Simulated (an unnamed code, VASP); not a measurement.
## ZnCu2SnSe4 in VASP and in the unnamed code

Contents of INCAR:

```
  ALGO = Normal
  EDIFF = 1E-6
  ENCUT = 520
  GGA = PS
  ISIF = 2
  ISMEAR = -1
  LASPH = True
  LCHARG = False
  LREAL = False
  LWAVE = False
  NBANDS = 46
  NELM = 100
  PREC = Accurate
  SIGMA = 0.05
```

The input KPOINTS:

```
k-points
0
Gamma
  6 6 6
```

The input POSCAR:

```
ZnCu2SnSe4
1.0
   -2.8279242600      2.8279242600      5.7398310000
    2.8279242600     -2.8279242600      5.7398310000
    2.8279242600      2.8279242600     -5.7398310000
Sn Se Zn Cu
1 4 1 2
Direct
    0.5000000000      0.5000000000      0.0000000000
    0.3634660000      0.8897130000      0.9932200000
    0.8964930000      0.3702460000      0.0067800000
    0.1102870000      0.1035070000      0.4737530000
    0.6297540000      0.6365340000      0.5262470000
    0.7500000000      0.2500000000      0.5000000000
    0.0000000000      0.0000000000      0.0000000000
    0.2500000000      0.7500000000      0.5000000000
```

File input.yaml:

```yaml
crystal:
  lattice:
    - [-2.82792426, 2.82792426, 5.739831]
    - [2.82792426, -2.82792426, 5.739831]
    - [2.82792426, 2.82792426, -5.739831]
  atoms:
    - { symbol: Sn, position: [0.5, 0.5, 0.0] }
    - { symbol: Se, position: [0.363466, 0.889713, 0.99322] }
    - { symbol: Se, position: [0.896493, 0.370246, 0.00678] }
    - { symbol: Se, position: [0.110287, 0.103507, 0.473753] }
    - { symbol: Se, position: [0.629754, 0.636534, 0.526247] }
    - { symbol: Zn, position: [0.75, 0.25, 0.5] }
    - { symbol: Cu, position: [0.0, 0.0, 0.0] }
    - { symbol: Cu, position: [0.25, 0.75, 0.5] }
hamiltonian:
  xc: pbesol
  pseudopotentials: { kind: paw }
kpoints:
  mp_grid: { grid: [6, 6, 6] }
  band_path:
    path:
      - [[0.0, 0.0, 0.0], [0.0, 0.0, 0.5], [-0.121368879, 0.121368879, 0.5], [-0.3106844395, 0.3106844395, 0.3106844395], [0.0, 0.0, 0.0], [0.5, 0.5, -0.5], [0.3106844395, 0.6893155605, -0.3106844395], [0.0, 0.5, 0.0], [0.25, 0.25, 0.25], [0.5, 0.5, -0.121368879], [0.5, 0.5, -0.5]]
      - [[0.0, 0.0, 0.5], [0.25, 0.25, 0.25]]
    npoints: 10
scf:
  occupations: { method: fermi_dirac, width: 0.05 }
  n_extra_bands: 20
output:
  forces: true
  stress: true
  eigenvalues: true
  fatbands: false
  write_density: true
  write_potential: true
  elf: true
  volumetric_format: npy
```

Alike in both runs: functional PBEsol; k mesh 6 × 6 × 6; occupations fermi-dirac, width 0.05 eV; no spin polarisation.

```csv
,VASP,unnamed code
version,VASP 6.6.1,unnamed code
potentials or method,"VASP PAW PBE potentials, release 64 (Sn_d, Se, Zn, Cu)",unnamed-code PAW
plane-wave cutoff (eV),520,420
valence electrons in the cell,72,128
task,single point,band structure
```

VASP gave:

| Property | Result |
| --- | --- |
| gap on the k mesh at the Fermi level (eV) | none |
| pressure (GPa) | -0.5 |
| traceless stress, the component that is largest in VASP (GPa) | -0.37 |
| rms of the force components (eV/Å) | 0.085 |

Problem. What did the unnamed code give for the same quantities?

Solution. gap on the k mesh at the Fermi level (eV): none; pressure (GPa): -0.7; traceless stress, the component that is largest in VASP (GPa): -0.37; rms of the force components (eV/Å): 0.091.

VASP's potentials were made for PBE, not for PBEsol. Atom by atom the forces differ by 0.007 eV/Å (rms over components). A gap of «none» marks a metal or a gap that the smearing closes. With one functional, cell and mesh, what is left measures potentials, basis and numerics. VASP's potentials hold 72 valence electrons a cell and the unnamed code's 128, so a difference there can come from the potentials and not from the codes.

Run times:

- unnamed code: 40 s of wall time on 4 threads of an Arm Neoverse V2, started by `dft run input.yaml --threads 4 --pin off --max-ram 11264MiB --backend cpu --events-out ev --progress --plain --runs-dir out`.

Each time is that of a single run on a shared host, so it is rough. A time includes anything else that the run computed. The unnamed code was a development build.
